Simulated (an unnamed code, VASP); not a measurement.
## Two plane-wave programs on C

```
C
1.0
     2.43149    0.00000    0.00000
    -1.21575    2.10573    0.00000
     0.00000    0.00000    8.59787
C
8
Cartesian
  0.0000 0.0000 0.7865
  0.0000 0.0000 5.0854
  0.0000 0.0000 3.5124
  0.0000 0.0000 7.8114
  0.0000 1.4038 1.3471
  1.2157 0.7019 5.6461
  0.0000 1.4038 2.9518
  1.2157 0.7019 7.2508
```

Change from the starting cell: mode 21 frozen in at -0.012 Å, strain +e along z and -e/2 along x and y +0.0467.

Alike in both runs: task single point; functional LDA; k mesh 12 × 12 × 4; occupations gaussian, width 0.05 eV; no spin polarisation.

|  | VASP | unnamed code |
| --- | --- | --- |
| version | VASP 6.6.1 | unnamed code |
| potentials or method | VASP PAW LDA potentials, release 64 (C_h) | scalar-relativistic, plane waves, PAW |
| plane-wave cutoff (eV) | 1300 | 520 |
| valence electrons in the cell | 32 | 32 |

VASP gave:

* gap on the k mesh at the Fermi level (eV): 3.79
* least direct gap on the mesh (eV): 3.79
* pressure (GPa): 3.1
* traceless stress, the component that is largest in VASP (GPa): -57.47
* rms of the force components (eV/Å): 0.426

Problem. What did the unnamed code give for the same quantities?

Solution. gap on the k mesh at the Fermi level (eV): 3.79; least direct gap on the mesh (eV): 3.79; pressure (GPa): 2.1; traceless stress, the component that is largest in VASP (GPa): -57.39; rms of the force components (eV/Å): 0.431.

The unnamed code warns that its potentials were made for another functional, while VASP's fit it. LDA's correlation is that of Perdew and Zunger in VASP and of Perdew and Wang (1992) in the unnamed code. Atom by atom the forces differ by 0.006 eV/Å (rms over components).

Time and hardware:

|  | VASP | unnamed code |
| --- | --- | --- |
| wall time | not given | 4 s |
| run on | 1 core | 2 threads |
| processor | Intel Xeon Platinum 8488C (Sapphire Rapids) | Arm Neoverse N1 |
| launch command | `mpirun -np 1 vasp_std > vasp.out` | `dft run input.yaml --threads 2 --pin off --max-ram 4096MiB --backend cpu --events-out ev --progress --plain --runs-dir out` |

Each run was timed once on a host shared with other jobs, which can slow it. A time includes anything else that the run computed. The unnamed code was a development build.
